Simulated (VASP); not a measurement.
Write the native input for VASP 6.6.1 that does the following.

```yaml
Task: single point
Functional: PBE
Potentials_or_basis: VASP PAW PBE potentials, release 64 (B, Pt)
Cutoff: 520 eV
k_mesh: 6 × 6 × 1
Occupations: gaussian, width 0.1 eV
Spin: no spin polarisation
Dipole_correction: yes
Further_INCAR_settings: ALGO = Normal; EDIFF = 1e-07; NBANDS = 15
```

The structure of B2Pt lies in POSCAR:

```
B2Pt
1.0
    3.2376642800      0.0000000000      0.0000000000
   -1.6188321400      2.8038995200      0.0000000000
    0.0000000000      0.0000000000     15.0000000000
B Pt
2 1
Direct
    0.3333333300      0.6666666700      0.4795731000
    0.6666666700      0.3333333300      0.4795731000
    0.0000000000      0.0000000000      0.5204269000
```

These files were run (other wordings do the same):

INCAR

```
SYSTEM = B2Pt
PREC = Accurate
ENCUT = 520
EDIFF = 1E-7
ISMEAR = 0
SIGMA = 0.1
LREAL = .FALSE.
LASPH = .TRUE.
NELM = 100
ALGO = Normal
ISIF = 2
LWAVE = .FALSE.
LCHARG = .FALSE.
LDIPOL = .TRUE.
IDIPOL = 3
DIPOL = 0.5 0.5 0.493
GGA = PE
NBANDS = 15
```

KPOINTS

```
regular mesh
0
G
  6 6 1
  0 0 0
```

Potentials or basis: VASP PAW PBE potentials, release 64 (B, Pt).

Launch:

```console
$ cat potpaw_PBE.64/B/POTCAR potpaw_PBE.64/Pt/POTCAR > POTCAR
$ mpirun -np 1 vasp_std > vasp.out
```

It gave:

```yaml
Largest_force: 3.477 eV/Å
Band_gap_on_the_k_mesh: zero (band 8 reaches 1.54 eV, above the bottom of band 9 at -1.21 eV)
```

Caveat: the k points lie up to 0.37 Å⁻¹ apart; spin-orbit coupling is left out, which moves the levels of the heavy elements.

Run time: 22 s on 1 thread of Intel Xeon 6975P-C, on a shared host, peak memory 0.24 GiB.
